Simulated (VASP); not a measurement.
Be2CdSe3: single point with PBE

Crystal: Be2CdSe3.

```xyz
6
Lattice="2.5163 -3.4152 0.0000 2.5163 3.4152 0.0000 0.0000 0.0000 9.5328" Properties=species:S:1:pos:R:3 pbc="T T T"
Be    0.0000    0.0000    4.7664
Be    2.5163    0.0000    4.7664
Cd    2.5163    0.0000    0.0000
Se    0.0000    0.0000    6.7585
Se    0.0000    0.0000    2.7743
Se    0.0000    0.0000    0.0000
```

The cell was generated, and may not be a known phase.

```json
{
  "Program": "VASP 6.6.1",
  "Task": "single point",
  "Functional": "PBE",
  "Potentials or basis": "VASP PAW PBE potentials, release 64 (Be, Cd, Se)",
  "Cutoff": "600 eV",
  "k mesh": "3 × 3 × 2",
  "Occupations": "gaussian, width 0.15 eV",
  "Spin": "no spin polarisation"
}
```

- Pressure: 0.2 GPa
- Largest force: 0.010 eV/Å
- Band gap on the k mesh: zero (bands 17 and 18 overlap by 0.78 eV)

Forces in eV/Å, atoms in the order of the input:
```
Be   0.000  0.000  0.000
Be   0.000  0.000  0.000
Cd   0.000  0.000  0.000
Se   0.000  0.000 -0.010
Se   0.000  0.000  0.010
Se   0.000  0.000  0.000
```

Stress tensor (GPa, compression positive):
```
0.27 0.00 0.00
0.00 0.16 0.00
0.00 0.00 0.16
```

Levels at points of the mesh, in eV from the Fermi level:
| k point | band 14 | band 15 | band 16 | band 17 | band 18 | band 19 | band 20 | band 21 |
| --- | --- | --- | --- | --- | --- | --- | --- | --- |
| (0.00, 0.00, 0.00) | -1.18 | -1.01 | -0.67 | -0.58 | -0.29 | 0.20 | 1.97 | 2.11 |
| (0.00, 0.00, 0.50) | -1.74 | -1.16 | -0.92 | -0.89 | -0.14 | 0.82 | 1.90 | 2.38 |

Run time: 50 s on 1 thread of Intel Xeon 8481C (shared host), peak memory 0.32 GiB.

Caveat: the k points lie up to 0.52 Å⁻¹ apart, too coarse for converged energies and pressures of a metal; semilocal functionals underestimate gaps, and a narrow one can read as zero.
